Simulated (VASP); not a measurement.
# Si5H32C3 in VASP: further runs

Runs on Si5H32C3. Level: PBE+D3(BJ). Tasks: single point.

Everything below comes from runs of VASP 6.6.1. Logs are shortened: lines on timing, memory, paths and dates and some standing lists are left out, and cuts for length are marked.

**1. The cell of the first run**

The cell holds an amorphous packing of atoms, 40 atoms: a = 8.619 Å, b = 8.619 Å, c = 8.619 Å, α = 90.00°, β = 90.00°, γ = 90.00°.

**2. Single point, PBE+D3(BJ)**

Input file INCAR:

```
SYSTEM = Si5H32C3
PREC     = Accurate       ! precision mode
ENCUT    = 520            ! plane-wave cutoff, eV
EDIFF    = 1E-6           ! SCF threshold, eV
ISMEAR   = -1             ! smearing method
SIGMA    = 0.02           ! smearing width, eV
LREAL    = Auto         
LASPH    = .TRUE.         ! aspherical terms in the spheres
NELM     = 120            ! most SCF steps
ALGO     = Normal         ! electronic algorithm
ISIF     = 2              ! what is computed and relaxed
LWAVE    = .FALSE.        ! write WAVECAR
LCHARG   = .TRUE.         ! write CHGCAR
GGA      = PE             ! functional
IVDW     = 12             ! dispersion correction
LELF     = .TRUE.         ! ELF
LVHAR    = .TRUE.       
NBANDS   = 58             ! bands
GGA_COMPAT= .FALSE.
```

Input file KPOINTS:

```
regular mesh
0
G
  1 1 1
  0 0 0
```

Input file POSCAR:

```
Si5H32C3
1.0
    8.6189150000      0.0000000000      0.0000000000
    0.0000000000      8.6189150000      0.0000000000
    0.0000000000      0.0000000000      8.6189150000
C H Si
3 32 5
Direct
    0.3855125616     -0.0564804271     -0.0800564804
    0.8597137807      0.7469617695      0.6823248634
    0.7319714836      0.2768793984     -0.0663656620
    0.4501958773     -0.1587438790     -0.0649965802
    0.2709969874     -0.0808802500     -0.0274048416
    0.3714968763     -0.0241213656     -0.2008489468
    0.4389995725      0.0500294991     -0.0246318707
    0.9350248842      0.7681361285      0.7804926722
    0.8004951899      0.6390247496      0.7015616235
    0.9201738270      0.7364268008      0.5714408368
    0.7721737597      0.8338404544      0.6753634303
    0.7751207664      0.1655428787     -0.0408056002
    0.6736462768      0.3349841598      0.0286462971
    0.6425518757      0.2675974876     -0.1591267578
    0.8291414871      0.3551607134     -0.1042706652
    0.4671005573      0.2593249846      0.5699905383
    0.6669633011      0.1028087642      0.6410319628
    0.5794000753      0.0808454428      0.3861042834
    0.7197773734      0.3137169818      0.4671701717
    0.9554798951      0.8008432616      0.0877024544
    0.8201264312      0.7373897991      0.3203767528
    0.6918156172      0.6910382571      0.0679435869
    0.9049398909      0.5245439826      0.1501117020
    0.4075919069      0.6970598968      0.1859398776
    0.4794222939      0.7839385816      0.4526671861
    0.2990283580      0.5452078365      0.3917314418
    0.5620080950      0.5277462418      0.3515639730
    0.2389511905      0.1834917736      0.3182303109
    0.0652170256      0.1135061664      0.0995600954
    0.1081342605     -0.0676535272      0.3052472382
   -0.0466996136      0.1451226750      0.3334874517
    0.2302726039      0.5354734326      0.7671035159
    0.1226952580      0.3944347983      0.9951020517
    0.2874607767      0.2688737504      0.8237463764
    0.3868932458      0.4858384147      0.9806106685
    0.6137895547      0.1867636472      0.5172460803
    0.8408366946      0.6842044503      0.1510514955
    0.4421090126      0.6495829231      0.3488838212
    0.1025767164      0.0972860273      0.2671449945
    0.2535469952      0.4250070920      0.8954491372
```

Potentials or basis: VASP PAW PBE potentials, release 64 (C, H, Si).

On the command line:

```
cat potpaw_PBE.64/C/POTCAR potpaw_PBE.64/H/POTCAR potpaw_PBE.64/Si/POTCAR > POTCAR
mpirun -np 1 vasp_gam > vasp.out
```

OUTCAR:

```text
SYSTEM = Si5H32C3
   PREC = Accurate
   ENCUT = 520
   EDIFF = 1E-6
   ISMEAR = -1
   LREAL = Auto
   LASPH = .TRUE.
   NELM = 120
   ISIF = 2
   GGA = PE
   IVDW = 12
 IVDW          = 12

 ion  position               nearest neighbor table
   1  0.386  0.944  0.920-   4 1.05   6 1.08   5 1.11   7 1.13
   2  0.860  0.747  0.682-  11 1.06   9 1.07   8 1.08  10 1.09
   3  0.732  0.277  0.934-  12 1.05  13 1.08  14 1.11  15 1.12
   4  0.450  0.841  0.935-   1 1.05
   5  0.271  0.919  0.973-   1 1.11
   6  0.371  0.976  0.799-   1 1.08
   7  0.439  0.050  0.975-   1 1.13
   8  0.935  0.768  0.780-   2 1.08
   9  0.800  0.639  0.702-   2 1.07
[... 24 lines left out ...]
  34  0.287  0.269  0.824-  40 1.51
  35  0.387  0.486  0.981-  40 1.46
  36  0.614  0.187  0.517-  17 1.37  16 1.48  18 1.48  19 1.49
  37  0.841  0.684  0.151-  22 1.47  23 1.48  20 1.51  21 1.54
  38  0.442  0.650  0.349-  27 1.47  24 1.49  25 1.50  26 1.57
  39  0.103  0.097  0.267-  28 1.46  30 1.46  31 1.47  29 1.49
  40  0.254  0.425  0.895-  33 1.44  35 1.46  32 1.47  34 1.51

  LATTYP: Found a simple cubic cell.
 ALAT       =     8.6189150000

  Lattice vectors:

 A1 = (   8.6189150000,   0.0000000000,   0.0000000000)
 A2 = (   0.0000000000,   8.6189150000,   0.0000000000)
 A3 = (   0.0000000000,   0.0000000000,   8.6189150000)

Analysis of symmetry for initial positions (statically):
=====================================================================
 Subroutine PRICEL returns:
 Original cell was already a primitive cell.

 Routine SETGRP: Setting up the symmetry group for a
 simple cubic supercell.

 Subroutine GETGRP returns: Found  1 space group operations
 (whereof  1 operations were pure point group operations)
 out of a pool of 48 trial point group operations.

The static configuration has the point symmetry C_1 .

Analysis of symmetry for dynamics (positions and initial velocities):
=====================================================================
 Subroutine PRICEL returns:
 Original cell was already a primitive cell.

 Routine SETGRP: Setting up the symmetry group for a
 simple cubic supercell.

 Subroutine GETGRP returns: Found  1 space group operations
 (whereof  1 operations were pure point group operations)
 out of a pool of 48 trial point group operations.

The dynamic configuration has the point symmetry C_1 .

 Subroutine INISYM returns: Found  1 space group operations
 (whereof  1 operations are pure point group operations),
 and found     1 'primitive' translations

----------------------------------------------------------------------------------------

                                     Primitive cell

  volume of cell :     640.2621

  direct lattice vectors                    reciprocal lattice vectors
     8.618915000  0.000000000  0.000000000     0.116023885  0.000000000  0.000000000
     0.000000000  8.618915000  0.000000000     0.000000000  0.116023885  0.000000000
     0.000000000  0.000000000  8.618915000     0.000000000  0.000000000  0.116023885

  length of vectors
     8.618915000  8.618915000  8.618915000     0.116023885  0.116023885  0.116023885

  position of ions in fractional coordinates (direct lattice)
     0.385512562  0.943519573  0.919943520
     0.859713781  0.746961769  0.682324863
     0.731971484  0.276879398  0.933634338
     0.450195877  0.841256121  0.935003420
     0.270996987  0.919119750  0.972595158
     0.371496876  0.975878634  0.799151053
[... 32 lines left out ...]
     0.102576716  0.097286027  0.267144995
     0.253546995  0.425007092  0.895449137

  ion indices of the primitive-cell ions
   primitive index   ion index
                 1           1
                 2           2
                 3           3
                 4           4
                 5           5
                 6           6
[... 32 lines left out ...]
                39          39
                40          40

----------------------------------------------------------------------------------------

 KPOINTS: regular mesh

Automatic generation of k-mesh.
 Grid dimensions read from file:
 generate k-points for:    1    1    1

 Generating k-lattice:

  Cartesian coordinates                     Fractional coordinates (reciprocal lattice)
     0.116023885  0.000000000  0.000000000     1.000000000  0.000000000  0.000000000
     0.000000000  0.116023885  0.000000000     0.000000000  1.000000000  0.000000000
     0.000000000  0.000000000  0.116023885     0.000000000  0.000000000  1.000000000

  Length of vectors
     0.116023885  0.116023885  0.116023885

  Shift w.r.t. Gamma in fractional coordinates (k-lattice)
     0.000000000  0.000000000  0.000000000

 Subroutine IBZKPT returns following result:
 ===========================================

 Found      1 irreducible k-points:

 Following reciprocal coordinates:
            Coordinates               Weight
  0.000000  0.000000  0.000000      1.000000
   k-points           NKPTS =      1   k-points in BZ     NKDIM =      1   number of bands    NBANDS=     58
   number of dos      NEDOS =    301   number of ions     NIONS =     40
   total plane-waves  NPLWV = 262144
   dimension x,y,z NGX =    64 NGY =   64 NGZ =   64
   dimension x,y,z NGXF=   128 NGYF=  128 NGZF=  128
   ions per type =               3  32   5
   NGX,Y,Z   is equivalent  to a cutoff of  12.34, 12.34, 12.34 a.u.
   NGXF,Y,Z  is equivalent  to a cutoff of  24.69, 24.69, 24.69 a.u.
 SYSTEM =  Si5H32C3
   PREC   = accura    normal or accurate (medium, high low for compatibility)
   ISTART =      0    job   : 0-new  1-cont  2-samecut
   ICHARG =      2    charge: 1-file 2-atom 10-const
   ISPIN  =      1    spin polarized calculation?
   LNONCOLLINEAR =      F non collinear calculations
   LSORBIT =      F    spin-orbit coupling
   LASPH  =      T    aspherical Exc in radial PAW
   ENCUT  =  520.0 eV  38.22 Ry    6.18 a.u.  16.03 16.03 16.03*2*pi/ulx,y,z
   NELM   =    120;   NELMIN=  2; NELMDL= -5     # of ELM steps
   EDIFF  = 0.1E-05   stopping-criterion for ELM
   LREAL  =      T    real-space projection
   EDIFFG = 0.1E-04   stopping-criterion for IOM
   NSW    =      0    number of steps for IOM
   IBRION =     -1    ionic relax: 0-MD 1-quasi-New 2-CG
   NFREE  =      0    steps in history (QN), initial steepest desc. (CG)
   ISIF   =      2    stress and relaxation
   ISYM   =      2    0-nonsym 1-usesym 2-fastsym
   POTIM  = 0.5000    time-step for ionic-motion
   TEBEG  =    0.0;   TEEND  =   0.0 temperature during run
   PSTRESS=    0.0 pullay stress
   NELECT =      64.0000    total number of electrons
   NUPDOWN=      -1.0000    fix difference up-down
   EMIN   =  10.00;   EMAX   =-10.00  energy-range for DOS
   EFERMI =   0.00;   METHOD = LEGACY
   ISMEAR =    -1;   SIGMA  =   0.02  broadening in eV -4-tet -1-fermi 0-gaus
   EFERMI_NEDOS =   21; number of points for ismear=-14 and -15
   IALGO  =     38    algorithm
   IMIX   =      4    mixing-type and parameters
     AMIX     =   0.40;   BMIX     =  1.00
     AMIX_MAG =   1.60;   BMIX_MAG =  1.00
  volume/ion in A,a.u.               =      16.01       108.02
  Fermi-wavevector in a.u.,A,eV,Ry     =   0.759770  1.435757  7.853972  0.577251
  Thomas-Fermi vector in A             =   1.858639
   LORBIT       =      0    0 simple, 1 ext, 2 COOP (PROOUT), +10 PAW based schemes
   GGA     = PE    functional components
   LHFCALC =     F    Hartree Fock is set to
   AEXX    =    0.0000 exact exchange contribution
   IVDW    =    12    specifies the selected vdW correction
   LEPSILON=     F    determine dielectric tensor
   LRPA    =     F    only Hartree local field effects (RPA)
 non-spin polarized calculation
  energy-cutoff  :      520.00
  volume of cell :      640.26
 maximum number of plane-waves:      8539
   NGX = 33   NGY = 33   NGZ = 33

 number of electron      64.0000003 magnetization

 Free energy of the ion-electron system (eV)
  ---------------------------------------------------
  ext. energy  EPLUGINS =         0.00000000
  ---------------------------------------------------
  free energy    TOTEN  =      -165.81498694 eV

  energy without entropy =     -165.81498694  energy(sigma->0) =     -165.81498694

 E-fermi :  -4.4705     XC(G=0):  -5.4976

 val. band max:       -4.9837945977   @ k =   0.0000   0.0000   0.0000
 cond. band min:       1.3067887903   @ k =   0.0000   0.0000   0.0000
 fundamental gap:      6.2905833881
 Fermi energy:        -4.4705007437

 k-point     1 :       0.0000    0.0000    0.0000
  band No.  band energies     occupation
      1     -14.4604      2.00000
      2     -14.4230      2.00000
      3     -14.3654      2.00000
      4     -11.0769      2.00000
      5     -10.8637      2.00000
      6     -10.7952      2.00000
[... 36 lines left out ...]
     43       2.7960      0.00000
     44       2.9308      0.00000
 [bands above 44 left out]

------------------------ aborting loop because EDIFF is reached ----------------------------------------

 Edisp (eV)   -1.36912

 E8    (eV) :    -0.3592

  FORCE on cell =-STRESS in cart. coord.  units (eV):
  Direction    XX          YY          ZZ          XY          YZ          ZX
  --------------------------------------------------------------------------------------
  -------------------------------------------------------------------------------------
  Total       2.64481     2.06786     3.85132    -5.19934    -2.24674     0.73377
  in kB       6.61831     5.17456     9.63745   -13.01071    -5.62220     1.83616
  external pressure =        7.14 kB  Pullay stress =        0.00 kB

 VOLUME and BASIS-vectors are now :
 -----------------------------------------------------------------------------
  energy-cutoff  :      520.00
  volume of cell :      640.26
      direct lattice vectors                 reciprocal lattice vectors
     8.618915000  0.000000000  0.000000000     0.116023885  0.000000000  0.000000000
     0.000000000  8.618915000  0.000000000     0.000000000  0.116023885  0.000000000
     0.000000000  0.000000000  8.618915000     0.000000000  0.000000000  0.116023885

 POSITION                                       TOTAL-FORCE (eV/Angst)
 -----------------------------------------------------------------------------------
      3.32270      8.13211      7.92892        -0.903227      2.039639      0.672708
      7.40980      6.43800      5.88090         0.343709     -0.507692     -0.282918
      6.30880      2.38640      8.04692        -0.410092      1.975237     -1.358655
      3.88020      7.25072      8.05871         1.230890     -1.093729      0.063164
      2.33570      7.92182      8.38271         0.147816      0.346935     -0.176116
      3.20190      8.41102      6.88781        -0.124495     -0.227411     -0.458219
[... 32 lines left out ...]
      0.88410      0.83850      2.30250        -0.901454     -0.212385     -0.577088
      2.18530      3.66310      7.71780         0.581995     -0.720906     -0.926788
 -----------------------------------------------------------------------------------
    total drift:                               -0.004722     -0.015549     -0.014562

  FREE ENERGIE OF THE ION-ELECTRON SYSTEM (eV)
  ---------------------------------------------------
  free  energy   TOTEN  =      -167.1841079757 eV

  energy  without entropy=     -167.1841079757  energy(sigma->0) =     -167.18410798
```

It took 47 s on 1 thread of Intel Xeon 6975P-C (Granite Rapids), shared host; peak memory 0.51 GiB.

What came out:

```yaml
Free_energy: -167.1841 eV
Pressure: 0.7 GPa
Largest_force: 2.709 eV/Å
Band_gap_on_the_k_mesh: 6.29 eV
Dispersion_energy_per_atom: -0.034 eV
```

Forces in eV/Å, atoms in the order of the input:
```
C   -0.903  2.040  0.673
C    0.344 -0.508 -0.283
C   -0.410  1.975 -1.359
H    1.231 -1.094  0.063
H    0.148  0.347 -0.176
H   -0.124 -0.227 -0.458
H   -0.303 -1.106 -0.111
H    0.424  0.179  0.117
H   -0.354 -0.807  0.181
H    0.255  0.190  0.108
H   -0.635  0.937 -0.093
H    0.485 -1.311  0.553
H   -0.015 -0.108  0.608
H    0.547  0.049  0.242
H   -0.614 -0.573  0.059
H   -0.222  0.117 -0.018
H    1.140 -1.471  1.967
H    0.007 -0.063 -0.200
H    0.126 -0.093  0.057
H   -0.223 -0.356 -0.141
H   -0.087 -0.318 -0.733
H   -0.208  0.017 -0.189
H    0.044 -0.058 -0.041
H    0.193  0.204  0.106
H   -0.166 -0.203 -0.050
H    0.600  0.947  0.098
H    0.513  0.064 -0.069
H    0.381  0.321  0.151
H    0.398  0.013 -0.199
H    0.405 -0.566  0.135
H   -0.236  0.444  0.548
H   -0.384  0.239 -0.180
H   -0.760  0.221  0.536
H    0.124  0.308  0.100
H    0.414  0.027  0.426
Si  -1.026  1.431 -1.921
Si   0.485  0.738  1.030
Si  -1.273 -1.011 -0.035
Si  -0.901 -0.212 -0.577
Si   0.582 -0.721 -0.927
```

Caveat: the k points lie up to 0.73 Å⁻¹ apart.

**3. Single point, PBE+D3(BJ)**

This run uses another cell than the first one, of 16.33 Å³/atom, 1.021 times its volume.

Input file INCAR:

```
SYSTEM = Si5H32C3
PREC = Accurate ; ENCUT = 520
EDIFF = 1E-6 ; ISMEAR = -1
SIGMA = 0.02 ; LREAL = Auto
LASPH = .True. ; NELM = 120
ALGO = Normal ; ISIF = 2
LWAVE = .False. ; LCHARG = .True.
GGA = PE ; IVDW = 12
LELF = .True. ; LVHAR = .True.
NBANDS = 58 ; GGA_COMPAT = .False.
```

Input file KPOINTS:

```
Automatic mesh
0
Gamma
  1 1 1
  0 0 0
```

Input file POSCAR:

```
Si5H32C3
1.0
    8.6774350000      0.0000000000      0.0000000000
    0.0000000000      8.6774350000      0.0000000000
    0.0000000000      0.0000000000      8.6774350000
C H Si
3 32 5
Direct
    0.4162981342     -0.0663444900     -0.0894273481
    0.8513690970      0.7227481393      0.6717192350
    0.7391354703      0.2690772100     -0.0494040001
    0.4834147418     -0.1748788669     -0.0964570752
    0.2995470436     -0.1128444062     -0.0935529912
    0.4491765136      0.0175512695     -0.1718595414
    0.4394155646     -0.0253070176      0.0248345277
    0.9053136094      0.6742660706      0.7720253739
    0.7678075376      0.6461241139      0.6161959150
    0.9365325122      0.7537250351      0.5832829632
    0.7956498666      0.8263732313      0.7100139615
    0.7717372703      0.1787048823      0.0262519973
    0.6821716325      0.3621807596      0.0151427236
    0.6617393273      0.2223468110     -0.1386584861
    0.8446389976      0.3102414481     -0.1052730444
    0.5006202870      0.2960091317      0.5834212529
    0.6454326653      0.0574939484      0.6204598479
    0.5800562032      0.1460108892      0.3456320906
    0.7575856229      0.2848422374      0.5032016950
    0.9385377130      0.7975052536      0.0269549700
    0.8068282851      0.8182141382      0.2671757265
    0.6949519069      0.6720534351      0.0517664494
    0.9055325681      0.5575034558      0.2028940580
    0.3776692075      0.7601785551      0.2355765269
    0.4902946550      0.7281068657      0.4842905767
    0.2852801548      0.5581718561      0.4052580054
    0.5519372948      0.5329685558      0.3074295572
    0.2212750657      0.2066394044      0.3614893111
    0.1220752446      0.0892314376      0.1052615203
    0.1047659821     -0.0457277986      0.3304317462
   -0.0517434011      0.1987568907      0.2897860946
    0.2351386095      0.5342592598      0.7728551121
    0.1689900299      0.4092799312      1.0298665447
    0.3303395531      0.2769942961      0.8429334245
    0.4387356402      0.4991106243      0.9901889210
    0.6101803125      0.1927067158      0.5169269490
    0.8359843663      0.7041596970      0.1375060718
    0.4197669012      0.6375616758      0.3559001018
    0.0953507575      0.1129596476      0.2736292464
    0.3007686027      0.4349211489      0.9085749418
```

Potentials or basis: VASP PAW PBE potentials, release 64 (C, H, Si).

On the command line:

```
cat potpaw_PBE.64/C/POTCAR potpaw_PBE.64/H/POTCAR potpaw_PBE.64/Si/POTCAR > POTCAR
mpirun -np 1 vasp_gam > vasp.out
```

Wall time 69 s (1 thread of Intel Xeon 6975P-C (Granite Rapids), shared host); peak memory 0.62 GiB.

It converged, with:

```
Free energy                : -167.2658 eV
Pressure                   : -0.5 GPa
Largest force              : 2.364 eV/Å
Band gap on the k mesh     : 6.29 eV
Dispersion energy per atom : -0.034 eV
```

Forces on the atoms (eV/Å):
```
C    0.119 -2.202  0.854
C    0.101  0.038 -0.900
C   -0.260  0.686 -0.833
H    0.324  0.474 -0.377
H   -0.446  0.625 -0.271
H    0.036  0.550 -0.957
H   -0.021  0.506  0.767
H    0.357 -0.602  0.318
H   -0.047 -0.121  0.264
H    0.116 -0.024  0.183
H   -0.505  0.677  0.081
H    0.205 -0.908  0.845
H    0.114 -0.138 -0.154
H    0.057  0.153  0.213
H   -0.052  0.194 -0.037
H   -1.036  0.543  0.387
H   -0.268  0.177 -0.288
H   -0.172  0.118  1.082
H   -0.210 -0.145  0.154
H   -0.150 -0.642  0.448
H   -0.106 -0.425 -0.231
H   -0.500 -0.194 -0.164
H   -0.076  0.418 -0.279
H    0.176 -0.662  0.245
H   -0.172 -0.035  0.162
H   -1.051 -0.780  0.366
H   -0.562  0.128 -0.118
H   -0.585 -0.457 -0.678
H    0.208  0.331  0.006
H   -0.312 -0.387  0.497
H   -0.183 -0.203  0.173
H    0.532 -0.395  0.911
H    0.784  0.320 -0.684
H    0.136  0.310  0.119
H   -0.146  0.044 -0.250
Si   1.677 -0.665 -1.402
Si   0.835  0.884  0.285
Si   1.592  1.323 -0.626
Si   0.901  0.682 -0.014
Si  -1.407 -0.197 -0.096
```

Stress tensor (GPa, compression positive):
```
-0.03 -0.10 -0.38
-0.10 -0.56 -0.08
-0.38 -0.08 -0.77
```

Levels at points of the mesh, in eV from the valence-band top:
| k point | band 29 | band 30 | band 31 | band 32 | band 33 | band 34 | band 35 | band 36 |
| --- | --- | --- | --- | --- | --- | --- | --- | --- |
| (0.00, 0.00, 0.00) | -0.34 | -0.27 | -0.16 | 0.00 | 6.29 | 6.77 | 6.88 | 7.11 |

Caveat: the k points lie up to 0.72 Å⁻¹ apart.

(Continued in part 2 of 2.)
